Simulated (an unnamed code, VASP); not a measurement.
CrTeS: VASP beside the unnamed code

```
Cr S Te
1.0
     3.32243    0.00000    0.00000
    -1.66122    2.87731    0.00000
     0.00000    0.00000   30.08207
Cr S Te
1 1 1
Direct
  0.00000 0.00000 0.30628
  0.33333 0.66667 0.34681
  0.66667 0.33333 0.24446
```

Alike in both runs: task single point; functional r2SCAN; k mesh 4 × 4 × 1; occupations fermi-dirac, width 0.02 eV; no spin polarisation.

|  | VASP | unnamed code |
| --- | --- | --- |
| version | VASP 6.6.1 | unnamed code |
| potentials or method | VASP PAW PBE potentials, release 64 (Cr_pv, S, Te) | plane waves |
| plane-wave cutoff (eV) | 440 | 500 |
| valence electrons in the cell | 24 | 36 |

```csv
,VASP,unnamed code,unnamed code less VASP
rms of the force components (eV/Å),0.185,0.191,+0.0064
```

VASP's potentials were made for PBE, not for r2SCAN. Atom by atom the forces differ by 0.006 eV/Å (rms over components). VASP's potentials hold 24 valence electrons a cell and the unnamed code's 36, so a difference there can come from the potentials and not from the codes.

The k mesh is coarse, so the values compare programs but aren't converged. Spin-orbit coupling is off throughout.

How long it took:

|  | VASP | unnamed code |
| --- | --- | --- |
| wall time | not given | 7.2 s |
| run on | 1 core | 4 threads |
| processor | Intel Xeon 8259CL | Arm Neoverse N1 |
| launch command | `mpirun -np 1 vasp_std > vasp.out` | `dft run input.yaml --threads 4 --pin off --max-ram 4608MiB --backend cpu --events-out ev --progress --plain --runs-dir out` |

Each run was timed once on a shared host, so it is rough. A time includes anything else that the run computed. The unnamed code was a development build.
